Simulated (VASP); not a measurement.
Write the native input for VASP 6.6.1 that does the following.

```
Task                   : single point
Functional             : PBE
Potentials or basis    : VASP PAW PBE potentials, release 64 (Ag)
Cutoff                 : 520 eV
k mesh                 : 11 × 11 × 11
Occupations            : fermi-dirac, width 0.05 eV
Spin                   : no spin polarisation
Dipole correction      : no
Further INCAR settings : ALGO = Normal; EDIFF = 1e-06; NBANDS = 18
```

The structure of Ag lies in POSCAR:

```
Ag
1.0
    0.0000000000      3.1289444792      3.1289444792
    3.1289444792      0.0000000000      3.1289444792
    3.1289444792      3.1289444792      0.0000000000
Ag
2
Direct
    0.0000000000      0.0000000000      0.0000000000
    0.2500000000      0.2500000000      0.2500000000
```

This isn't the form of Ag at room conditions, which is fcc.

These files were run (other wordings do the same):

INCAR

```
PREC = Accurate
ENCUT = 520
EDIFF = 1E-6
ISMEAR = -1
SIGMA = 0.05
LREAL = False
LASPH = True
NELM = 100
ALGO = Normal
ISIF = 2
LWAVE = False
LCHARG = True
GGA = PE
LELF = True
LVHAR = True
NBANDS = 18
```

KPOINTS

```
Automatic mesh
0
Gamma
  11 11 11
```

Potentials or basis: VASP PAW PBE potentials, release 64 (Ag).

Run with:

```bash
$ cat potpaw_PBE.64/Ag/POTCAR > POTCAR
$ mpirun -np 1 vasp_std > vasp.out
```

Results of the run:

```
Pressure               : -0.6 GPa
Band gap on the k mesh : zero (bands 11 and 12 overlap by 0.49 eV)
```

Wall time 61 s on 1 thread of Intel Xeon 8259CL, on a shared host, peak memory 0.22 GiB.
